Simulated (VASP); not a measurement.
Input of a VASP 6.6.1 run:

File INCAR:

```
SYSTEM = SnO2
ALGO = Normal
EDIFF = 1E-6
ENCUT = 520
ISIF = 2
ISMEAR = 0
LASPH = .True.
LCHARG = .True.
LELF = .True.
LREAL = .False.
LVHAR = .True.
LWAVE = .False.
NBANDS = 64
NELM = 60
PREC = Accurate
SIGMA = 0.05
```

KPOINTS

```
k-points
0
Gamma
  6 6 6
  0 0 0
```

The input POSCAR:

```
SnO2
1.0
    4.6093725040      0.0000000000      0.0000000000
    0.0000000000      5.2908499015      0.0000000000
    0.0000000000      0.0000000000      5.0996621179
Sn O
4 8
Direct
    0.5000000000      0.6673419135      0.7500000000
    0.0000000000      0.8326580865      0.2500000000
    0.5000000000      0.3326580865      0.2500000000
    0.0000000000      0.1673419135      0.7500000000
    0.7309254637      0.6050162923      0.0776916535
    0.2309254637      0.8949837077      0.9223083465
    0.7690745363      0.8949837077      0.5776916535
    0.2690745363      0.6050162923      0.4223083465
    0.7309254637      0.3949837077      0.5776916535
    0.2309254637      0.1050162923      0.4223083465
    0.7690745363      0.1050162923      0.0776916535
    0.2690745363      0.3949837077      0.9223083465
```

Potentials or basis: VASP PAW LDA potentials, release 64 (Sn_d, O).

Command:

```bash
$ cat potpaw_LDA.64/Sn_d/POTCAR potpaw_LDA.64/O/POTCAR > POTCAR
$ mpirun -np 1 vasp_std > vasp.out
```

(1) What does it give for the pressure?

(2) What does it give for the band gap on the k mesh?

(3) What does it give for the largest force?

## Answers

(1) 34.1 GPa.

(2) 2.74 eV.

(3) 0.558 eV/Å.

Caveat: the stress differs along the axes, from 30 to 41 GPa; spin-orbit coupling is left out, which moves the levels of the heavy elements.

The LDA single point behind this (12 atoms in its input) took 13 min (wall time) on one MPI rank of Intel Xeon (Emerald Rapids). The host was shared with other jobs, which can slow a run.
